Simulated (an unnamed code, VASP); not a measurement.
**WS2: VASP beside the unnamed code**

```
CELL_PARAMETERS angstrom
1.57900 0.91164 5.91680
-1.57900 0.91164 5.91680
0.00000 -1.82327 5.91680
ATOMIC_POSITIONS crystal
W 0.00000 0.00000 0.00000
S 0.75030 0.75030 0.75030
S 0.58100 0.58100 0.58100
```

Change from the starting cell: strain +0.000 along x and y, -0.040 along z, atoms carried along.

Alike in both runs: task single point; functional PBEsol; k mesh 12 × 12 × 12; occupations gaussian, width 0.05 eV; no spin polarisation.

|  | VASP | unnamed code |
| --- | --- | --- |
| version | VASP 6.6.1 | unnamed code |
| potentials or method | VASP PAW PBE potentials, release 64 (W_sv, S) | scalar-relativistic, plane waves, PAW |
| plane-wave cutoff (eV) | 520 | 420 |
| valence electrons in the cell | 26 | 26 |

The unnamed code gave:

- gap on the k mesh at the Fermi level (eV): 0.58
- least direct gap on the mesh (eV): 1.71
- pressure (GPa): 7.3
- traceless stress, the component that is largest in VASP (GPa): 6.25
- rms of the force components (eV/Å): 0.647

**Question.** What did VASP give for the same quantities?

**Answer.** gap on the k mesh at the Fermi level (eV): 0.60; least direct gap on the mesh (eV): 1.72; pressure (GPa): 7.4; traceless stress, the component that is largest in VASP (GPa): 6.28; rms of the force components (eV/Å): 0.656.

VASP's potentials were made for PBE, not for PBEsol. Atom by atom the forces differ by 0.010 eV/Å (rms over components).

Spin-orbit coupling is off throughout.

Time and hardware:

|  | VASP | unnamed code |
| --- | --- | --- |
| wall time | not given | 31 s |
| run on | 1 core | 1 thread |
| processor | Intel Xeon 6975P-C (Granite Rapids) | Intel Xeon at 2.5 GHz (Skylake/Cascade Lake) |
| launch command | `mpirun -np 1 vasp_std > vasp.out` | `dft run input.yaml --threads 1 --pin off --max-ram 2560MiB --backend cpu --events-out ev --progress --plain --runs-dir out` |

Each run was timed once on a shared host, so it is rough. A run may also have computed things that aren't shown. The unnamed code was a development build. These times show the scale of the cost.
